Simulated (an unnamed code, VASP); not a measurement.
# Ni: VASP beside the unnamed code

```
CELL_PARAMETERS angstrom
3.52387 0.00000 0.00000
0.00000 3.52387 0.00000
0.00000 0.00000 3.52387
ATOMIC_POSITIONS crystal
Ni 0.00000 0.00000 0.00000
Ni 0.50000 0.50000 0.00000
Ni 0.50000 0.00000 0.50000
Ni 0.00000 0.50000 0.50000
```

Alike in both runs: task single point; functional LDA; k mesh 9 × 9 × 9; occupations fermi-dirac, width 0.1 eV; collinear spin.

|  | VASP | unnamed code |
| --- | --- | --- |
| version | VASP 6.6.1 | unnamed code |
| potentials or method | VASP PAW LDA potentials, release 64 (Ni), cutoff 520 eV | all-electron PAW with datasets made for the crystal, scalar-relativistic |

|  | VASP | unnamed code | unnamed code less VASP |
| --- | --- | --- | --- |
| pressure (GPa) | -17.5 | -17.7 | -0.18 |
| net moment per atom (μB) | 0.58 | 0.60 | +0.018 |
| size of the moment on the site where the two differ most (μB) | 0.58 | 0.62 | +0.041 |

LDA's correlation is that of Perdew and Zunger in VASP and of Perdew and Wang (1992) in the unnamed code. Site moments also hang on the region over which each program counts them. The unnamed code ran all-electron here, and VASP with PAW potentials.

Cost of the runs:

|  | VASP | unnamed code |
| --- | --- | --- |
| wall time | not given | 25 s |
| run on | 1 core | 2 threads |
| processor | Intel Xeon Platinum 8375C (Ice Lake) | Arm Neoverse V2 |
| launch command | `mpirun -np 1 vasp_std > vasp.out` | `dft run input.yaml --threads 2 --pin off --max-ram 6144MiB --backend cpu --events-out ev --progress --plain --runs-dir out` |

Each run was timed once on a host shared with other jobs, which can slow it. A time includes anything else that the run computed. The unnamed code was a development build.
